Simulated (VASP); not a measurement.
# W (Im-3m) in VASP: further runs

W is run at these levels: PBE; tasks: relaxation of cell and atoms, single point.

All numbers are computed with VASP 6.6.1; they aren't measurements. Logs are shortened: lines on timing, memory, paths and dates and some standing lists are left out, and cuts for length are marked.

## 1. The cell of the first run

The structure is cubic, space group Im-3m (No. 229). The conventional cell has a = 3.165 Å, b = 3.165 Å, c = 3.165 Å, α = 90.00°, β = 90.00°, γ = 90.00°. Within 3.6 Å of W (site symmetry m-3m) lie 14 W at 2.74 to 3.16 Å.

## 2. Relaxation of cell and atoms, PBE

INCAR

```
ALGO = Normal ; EDIFF = 1E-7
EDIFFG = -0.002 ; ENCUT = 500
GGA = PE ; GGA_COMPAT = F
IBRION = 2 ; ISIF = 3
ISMEAR = 0 ; LASPH = T
LCHARG = F ; LREAL = F
LWAVE = F ; NELM = 120
NELMIN = 4 ; NSW = 100
PREC = Accurate ; SIGMA = 0.3
```

KPOINTS

```
k-points
0
Gamma
  18 18 18
```

POSCAR

```
W
1.0
   -1.5823450000      1.5823450000      1.5823450000
    1.5823450000     -1.5823450000      1.5823450000
    1.5823450000      1.5823450000     -1.5823450000
W
1
Direct
    0.0000000000      0.0000000000      0.0000000000
```

Potentials or basis: VASP PAW PBE potentials, release 64 (W_sv).

The run is started by

```
$ cat potpaw_PBE.64/W_sv/POTCAR > POTCAR
$ mpirun -np 1 vasp_std > vasp.out
```

OUTCAR:

```text
EDIFF = 1E-7
   EDIFFG = -0.002
   ENCUT = 500
   GGA = PE
   IBRION = 2
   ISIF = 3
   ISMEAR = 0
   LASPH = T
   LREAL = F
   NELM = 120
   NELMIN = 4
   NSW = 100
   PREC = Accurate

 ion  position               nearest neighbor table
   1  0.000  0.000  0.000-

  LATTYP: Found a body centered cubic cell.
 ALAT       =     3.1646900000

  Lattice vectors:

 A1 = (  -1.5823450000,   1.5823450000,   1.5823450000)
 A2 = (   1.5823450000,  -1.5823450000,   1.5823450000)
 A3 = (   1.5823450000,   1.5823450000,  -1.5823450000)

Analysis of symmetry for initial positions (statically):
=====================================================================
 Subroutine PRICEL returns:
 Original cell was already a primitive cell.

 Routine SETGRP: Setting up the symmetry group for a
 body centered cubic supercell.

 Subroutine GETGRP returns: Found 48 space group operations
 (whereof 48 operations were pure point group operations)
 out of a pool of 48 trial point group operations.

The static configuration has the point symmetry O_h .

Analysis of symmetry for dynamics (positions and initial velocities):
=====================================================================
 Subroutine PRICEL returns:
 Original cell was already a primitive cell.

 Routine SETGRP: Setting up the symmetry group for a
 body centered cubic supercell.

 Subroutine GETGRP returns: Found 48 space group operations
 (whereof 48 operations were pure point group operations)
 out of a pool of 48 trial point group operations.

The dynamic configuration has the point symmetry O_h .

 Subroutine INISYM returns: Found 48 space group operations
 (whereof 48 operations are pure point group operations),
 and found     1 'primitive' translations

----------------------------------------------------------------------------------------

                                     Primitive cell

  volume of cell :      15.8476

  direct lattice vectors                    reciprocal lattice vectors
    -1.582345000  1.582345000  1.582345000     0.000000000  0.315986716  0.315986716
     1.582345000 -1.582345000  1.582345000     0.315986716  0.000000000  0.315986716
     1.582345000  1.582345000 -1.582345000     0.315986716  0.315986716  0.000000000

  length of vectors
     2.740701935  2.740701935  2.740701935     0.446872699  0.446872699  0.446872699

  position of ions in fractional coordinates (direct lattice)
     0.000000000  0.000000000  0.000000000

  ion indices of the primitive-cell ions
   primitive index   ion index
                 1           1

----------------------------------------------------------------------------------------

 KPOINTS: k-points

Automatic generation of k-mesh.
 Grid dimensions read from file:
 generate k-points for:   18   18   18

 Generating k-lattice:

  Cartesian coordinates                     Fractional coordinates (reciprocal lattice)
     0.000000000  0.017554818  0.017554818     0.055555556  0.000000000  0.000000000
     0.017554818  0.000000000  0.017554818     0.000000000  0.055555556  0.000000000
     0.017554818  0.017554818  0.000000000     0.000000000  0.000000000  0.055555556

  Length of vectors
     0.024826261  0.024826261  0.024826261

  Shift w.r.t. Gamma in fractional coordinates (k-lattice)
     0.000000000  0.000000000  0.000000000

 Subroutine IBZKPT returns following result:
 ===========================================

 Found    195 irreducible k-points:

 Following reciprocal coordinates:
            Coordinates               Weight
  0.000000  0.000000  0.000000      1.000000
  0.055556  0.000000  0.000000     12.000000
  0.111111  0.000000  0.000000     12.000000
  0.166667  0.000000  0.000000     12.000000
  0.222222  0.000000  0.000000     12.000000
  0.277778  0.000000  0.000000     12.000000
[... 16 lines left out ...]
  0.333333  0.111111 -0.000000     48.000000
  0.388889  0.111111  0.000000     48.000000
 [... further k-points ...]
   k-points           NKPTS =    195   k-points in BZ     NKDIM =    195   number of bands    NBANDS=     11
   number of dos      NEDOS =    301   number of ions     NIONS =      1
   total plane-waves  NPLWV =   8000
   dimension x,y,z NGX =    20 NGY =   20 NGZ =   20
   dimension x,y,z NGXF=    40 NGYF=   40 NGZF=   40
   ions per type =               1
   NGX,Y,Z   is equivalent  to a cutoff of  12.13, 12.13, 12.13 a.u.
   NGXF,Y,Z  is equivalent  to a cutoff of  24.26, 24.26, 24.26 a.u.
 SYSTEM =  unknown system
   PREC   = accura    normal or accurate (medium, high low for compatibility)
   ISTART =      0    job   : 0-new  1-cont  2-samecut
   ICHARG =      2    charge: 1-file 2-atom 10-const
   ISPIN  =      1    spin polarized calculation?
   LNONCOLLINEAR =      F non collinear calculations
   LSORBIT =      F    spin-orbit coupling
   LASPH  =      T    aspherical Exc in radial PAW
   ENCUT  =  500.0 eV  36.75 Ry    6.06 a.u.   5.00  5.00  5.00*2*pi/ulx,y,z
   NELM   =    120;   NELMIN=  4; NELMDL= -5     # of ELM steps
   EDIFF  = 0.1E-06   stopping-criterion for ELM
   LREAL  =      F    real-space projection
   EDIFFG = -.2E-02   stopping-criterion for IOM
   NSW    =    100    number of steps for IOM
   IBRION =      2    ionic relax: 0-MD 1-quasi-New 2-CG
   NFREE  =      1    steps in history (QN), initial steepest desc. (CG)
   ISIF   =      3    stress and relaxation
   ISYM   =      2    0-nonsym 1-usesym 2-fastsym
   POTIM  = 0.5000    time-step for ionic-motion
   TEBEG  =    0.0;   TEEND  =   0.0 temperature during run
   PSTRESS=    0.0 pullay stress
   NELECT =      14.0000    total number of electrons
   NUPDOWN=      -1.0000    fix difference up-down
   EMIN   =  10.00;   EMAX   =-10.00  energy-range for DOS
   EFERMI =   0.00;   METHOD = LEGACY
   ISMEAR =     0;   SIGMA  =   0.30  broadening in eV -4-tet -1-fermi 0-gaus
   EFERMI_NEDOS =   21; number of points for ismear=-14 and -15
   IALGO  =     38    algorithm
   IMIX   =      4    mixing-type and parameters
     AMIX     =   0.40;   BMIX     =  1.00
     AMIX_MAG =   1.60;   BMIX_MAG =  1.00
  volume/ion in A,a.u.               =      15.85       106.94
  Fermi-wavevector in a.u.,A,eV,Ry     =   1.570832  2.968442 33.572544  2.467512
  Thomas-Fermi vector in A             =   2.672506
   LORBIT       =      0    0 simple, 1 ext, 2 COOP (PROOUT), +10 PAW based schemes
   GGA     = PE    functional components
   LHFCALC =     F    Hartree Fock is set to
   AEXX    =    0.0000 exact exchange contribution
   IVDW    =     0    specifies the selected vdW correction
   LEPSILON=     F    determine dielectric tensor
   LRPA    =     F    only Hartree local field effects (RPA)
 conjugate gradient relaxation of ions
 non-spin polarized calculation
 Gauss-broadening in eV      SIGMA  =   0.30
  energy-cutoff  :      500.00
  volume of cell :       15.85
 maximum number of plane-waves:       418
   NGX =  9   NGY =  9   NGZ =  9

--------------------------------------- Ionic step        1  -------------------------------------------

 number of electron      14.0000004 magnetization

 Free energy of the ion-electron system (eV)
  ---------------------------------------------------
  ext. energy  EPLUGINS =         0.00000000
  ---------------------------------------------------
  free energy    TOTEN  =       -12.95640597 eV

  energy without entropy =      -12.93291041  energy(sigma->0) =      -12.94465819

------------------------ aborting loop because EDIFF is reached ----------------------------------------

  FORCE on cell =-STRESS in cart. coord.  units (eV):
  Direction    XX          YY          ZZ          XY          YZ          ZX
  --------------------------------------------------------------------------------------
  -------------------------------------------------------------------------------------
  Total        0.6237400      0.6237400      0.6237400      0.0000000      0.0000000     -0.0000000
  in kB       63.0595231     63.0595231     63.0595231      0.0000000      0.0000000     -0.0000000
  external PRESSURE =      63.0595231 kB  Pullay stress =       0.0000000 kB

 VOLUME and BASIS-vectors are now :
 -----------------------------------------------------------------------------
  energy-cutoff  :      500.00
  volume of cell :       15.85
      direct lattice vectors                 reciprocal lattice vectors
    -1.582345000  1.582345000  1.582345000     0.000000000  0.315986716  0.315986716
     1.582345000 -1.582345000  1.582345000     0.315986716  0.000000000  0.315986716
     1.582345000  1.582345000 -1.582345000     0.315986716  0.315986716  0.000000000
[... 71 lines left out ...]
 POSITION                                       TOTAL-FORCE (eV/Angst)
 -----------------------------------------------------------------------------------
      0.00000      0.00000      0.00000         0.000000     -0.000000      0.000000
 -----------------------------------------------------------------------------------
    total drift:                                0.000000     -0.000000      0.000000

  FREE ENERGIE OF THE ION-ELECTRON SYSTEM (eV)
  ---------------------------------------------------
  free  energy   TOTEN  =       -12.9625256701 eV

  energy  without entropy=      -12.9387787148  energy(sigma->0) =      -12.95065219

--------------------------------------- Ionic step        4  -------------------------------------------

 number of electron      14.0000000 magnetization

 Free energy of the ion-electron system (eV)
  ---------------------------------------------------
  ext. energy  EPLUGINS =         0.00000000
  ---------------------------------------------------
  free energy    TOTEN  =       -12.96253166 eV

  energy without entropy =      -12.93879228  energy(sigma->0) =      -12.95066197

 E-fermi :  11.1561     XC(G=0): -13.5299

 val. band max:       11.1549680886   @ k =  -0.2778   0.3333   0.2222
 cond. band min:      11.1717156978   @ k =   0.5000   0.5000   0.2222
 fundamental gap:      0.0167476092
 Fermi energy:        11.1560792714

 k-point     1 :       0.0000    0.0000    0.0000
  band No.  band energies     occupation
      1     -63.0458      2.00000
      2     -26.6361      2.00000
      3     -26.6361      2.00000
      4     -26.6361      2.00000
      5       1.6333      2.00000
      6       9.9661      2.00000
      7       9.9661      2.00000
      8       9.9661      2.00000
      9      13.3778      0.00000
     10      13.3778      0.00000
     11      25.6337      0.00000

 k-point     2 :       0.0556    0.0000    0.0000
  band No.  band energies     occupation
      1     -63.0422      2.00000
      2     -26.6754      2.00000
      3     -26.6484      2.00000
      4     -26.6362      2.00000
      5       1.7797      2.00000
      6       9.8771      2.00000
      7       9.9464      2.00000
      8      10.1067      2.00000
      9      13.2348      0.00000
     10      13.3787      0.00000
     11      25.7587      0.00000
[... 295 lines left out ...]
 k-point    24 :       0.3889    0.1111    0.0000
  band No.  band energies     occupation
      1     -62.9229      2.00000
      2     -27.7682      2.00000
      3     -27.0622      2.00000
      4     -26.6955      2.00000
      5       5.4383      2.00000
      6       7.8347      2.00000
      7      10.5454      1.99601
      8      13.1431      0.00000
      9      14.4334      0.00000
     10      17.4181      0.00000
     11      21.8078      0.00000

 [... further k-points ...]

------------------------ aborting loop because EDIFF is reached ----------------------------------------

  FORCE on cell =-STRESS in cart. coord.  units (eV):
  Direction    XX          YY          ZZ          XY          YZ          ZX
  --------------------------------------------------------------------------------------
  -------------------------------------------------------------------------------------
  Total       -0.0007667     -0.0007667     -0.0007667      0.0000000      0.0000000     -0.0000000
  in kB       -0.0759886     -0.0759886     -0.0759886      0.0000000      0.0000000     -0.0000000
  external PRESSURE =      -0.0759886 kB  Pullay stress =       0.0000000 kB

 VOLUME and BASIS-vectors are now :
 -----------------------------------------------------------------------------
  energy-cutoff  :      500.00
  volume of cell :       16.17
      direct lattice vectors                 reciprocal lattice vectors
    -1.592857323  1.592857323  1.592857323     0.000000000  0.313901310  0.313901310
     1.592857323 -1.592857323  1.592857323     0.313901310  0.000000000  0.313901310
     1.592857323  1.592857323 -1.592857323     0.313901310  0.313901310  0.000000000

 POSITION                                       TOTAL-FORCE (eV/Angst)
 -----------------------------------------------------------------------------------
      0.00000      0.00000     -0.00000        -0.000000     -0.000000      0.000000
 -----------------------------------------------------------------------------------
    total drift:                                0.000000      0.000000      0.000000

  FREE ENERGIE OF THE ION-ELECTRON SYSTEM (eV)
  ---------------------------------------------------
  free  energy   TOTEN  =       -12.9625316646 eV

  energy  without entropy=      -12.9387922772  energy(sigma->0) =      -12.95066197

 reached required accuracy - stopping structural energy minimisation
```

It took 70 s on 1 thread of Intel Xeon 8481C, shared host; peak memory 0.16 GiB.

What came out:

```
Free energy                           : -12.9625 eV
Relaxed volume                        : 16.17 Å³/atom
Relaxed cell                          : a = 2.759 Å, b = 2.759 Å, c = 2.759 Å, α = 109.47°, β = 109.47°, γ = 109.47°
Space group after relaxing (to 0.1 Å) : Im-3m (No. 229)
Energy gained by relaxing             : 6.1 meV/atom
Ionic steps                           : 4
Pressure after relaxing               : 0.0 GPa
Band gap on the k mesh                : zero (bands 7 and 8 overlap by 6.22 eV)
```

The path:
| step | energy change (eV) | largest force (eV/Å) | pressure (GPa) | volume (Å³) |
| --- | --- | --- | --- | --- |
| 1 | 0.0000 | 0.0000 | 6.31 | 15.85 |
| 2 | 0.0636 | 0.0000 | -18.17 | 17.32 |
| 3 | -0.0061 | 0.0000 | -0.18 | 16.17 |
| 4 | -0.0061 | 0.0000 | -0.01 | 16.17 |

Final structure:
```
W
1.0
    -1.59286    1.59286    1.59286
     1.59286   -1.59286    1.59286
     1.59286    1.59286   -1.59286
W
1
Cartesian
  0.0000 0.0000 0.0000
```

Caveat: so wide a smearing shifts energies and pressures; spin-orbit coupling is left out, which moves the levels of the heavy elements.

## 3. Single point, PBE (15.17 Å³/atom)

This run uses another cell than the first one, of 15.17 Å³/atom.

INCAR

```
SYSTEM = W
  ALGO = Normal
  EDIFF = 1E-6
  ENCUT = 500
  GGA = PE
  GGA_COMPAT = .FALSE.
  ISIF = 2
  ISMEAR = 0
  LASPH = .TRUE.
  LCHARG = .FALSE.
  LREAL = .FALSE.
  LWAVE = .FALSE.
  NBANDS = 13
  NELM = 120
  PREC = Accurate
  SIGMA = 0.3
```

KPOINTS

```
k-points
0
G
  18 18 18
  0 0 0
```

POSCAR

```
W
1.0
   -1.5594826293      1.5594826293      1.5594826293
    1.5594826293     -1.5594826293      1.5594826293
    1.5594826293      1.5594826293     -1.5594826293
W
1
Direct
    0.0000000000      0.0000000000      0.0000000000
```

Potentials or basis: VASP PAW PBE potentials, release 64 (W_sv).

The run is started by

```
$ cat potpaw_PBE.64/W_sv/POTCAR > POTCAR
$ mpirun -np 1 vasp_std > vasp.out
```

It took 20 s on 1 thread of Intel Xeon (Emerald Rapids), shared host; peak memory 0.15 GiB.

It converged, with:

| Quantity | Value |
| --- | --- |
| Free energy | -12.8971 eV |
| Pressure | 22.1 GPa |
| Band gap on the k mesh | zero (bands 7 and 8 overlap by 6.80 eV) |

Levels at points of the mesh, in eV from the Fermi level:
```csv
k point,band 4,band 5,band 6,band 7,band 8,band 9,band 10,band 11
"(0.00, 0.00, 0.00)",-37.62,-9.88,-1.31,-1.31,-1.31,2.36,2.36,14.61
"(0.50, 0.00, 0.00)",-37.63,-6.57,-3.79,0.84,2.29,3.32,6.55,11.60
"(0.50, 0.50, 0.50)",-38.66,-6.20,-6.20,5.49,5.49,5.49,8.61,8.61
```

Caveat: the cell stands under pressure; so wide a smearing shifts energies and pressures; spin-orbit coupling is left out, which moves the levels of the heavy elements.

The gap in the log of VASP goes by the Fermi energy; the results here count the filled bands.